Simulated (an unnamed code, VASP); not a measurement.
## CdO: VASP beside the unnamed code

Contents of INCAR:

```
PREC = Accurate ; ENCUT = 700
EDIFF = 1E-6 ; ISMEAR = -1
SIGMA = 0.05 ; LREAL = F
LASPH = T ; NELM = 120
ALGO = Normal ; ISIF = 2
LWAVE = F ; LCHARG = T
GGA = CA ; LELF = T
LVHAR = T ; NBANDS = 20
GGA_COMPAT = F
```

File KPOINTS:

```
Automatic mesh
0
Gamma
  10 10 10
```

The input POSCAR:

```
CdO
1.0
    0.0000000000      2.3955803263      2.3955803263
    2.3955803263      0.0000000000      2.3955803263
    2.3955803263      2.3955803263      0.0000000000
Cd O
1 1
Direct
    0.0000000000      0.0000000000      0.0000000000
    0.5000000000      0.5000000000      0.5000000000
```

input.yaml

```yaml
crystal:
  lattice:
    - [0.0, 2.3955803263, 2.3955803263]
    - [2.3955803263, 0.0, 2.3955803263]
    - [2.3955803263, 2.3955803263, 0.0]
  atoms:
    - { symbol: Cd, position: [0.0, 0.0, 0.0] }
    - { symbol: O, position: [0.5, 0.5, 0.5] }
hamiltonian:
  xc: lda
  pseudopotentials: { kind: paw }
kpoints:
  mp_grid: { grid: [10, 10, 10] }
scf:
  occupations: { method: fermi_dirac, width: 0.05 }
output:
  forces: true
  stress: true
  eigenvalues: true
  write_density: true
  write_potential: true
  elf: true
  volumetric_format: npy
```

Alike in both runs: task single point; functional LDA; k mesh 10 × 10 × 10; occupations fermi-dirac, width 0.05 eV; no spin polarisation.

|  | VASP | unnamed code |
| --- | --- | --- |
| version | VASP 6.6.1 | unnamed code |
| potentials or method | VASP PAW LDA potentials, release 64 (Cd_sv_GW, O) | unnamed-code PAW |
| plane-wave cutoff (eV) | 700 | 420 |
| valence electrons in the cell | 26 | 26 |

The unnamed code gave:

| Item | Value |
| --- | --- |
| gap on the k mesh at the Fermi level (eV) | none |
| pressure (GPa) | -12.8 |

Problem. Estimate VASP's values.

Solution. gap on the k mesh at the Fermi level (eV): none; pressure (GPa): -12.7.

LDA's correlation is that of Perdew and Zunger in VASP and of Perdew and Wang (1992) in the unnamed code. A gap of «none» marks a metal or a gap that the smearing closes.

How long it took:

|  | VASP | unnamed code |
| --- | --- | --- |
| wall time | not given | 1.2 s |
| run on | 1 core | 1 thread |
| processor | AMD EPYC 7R13 (Zen 3) | Intel Xeon at 2.3 GHz |
| launch command | `mpirun -np 1 vasp_std > vasp.out` | `dft run input.yaml --threads 1 --pin off --max-ram 3584MiB --backend cpu --events-out ev --progress --plain --runs-dir out` |

Each run was timed once on a shared host, so it is rough. A run may also have computed things that aren't shown. The unnamed code was a development build. These times show the scale of the cost.
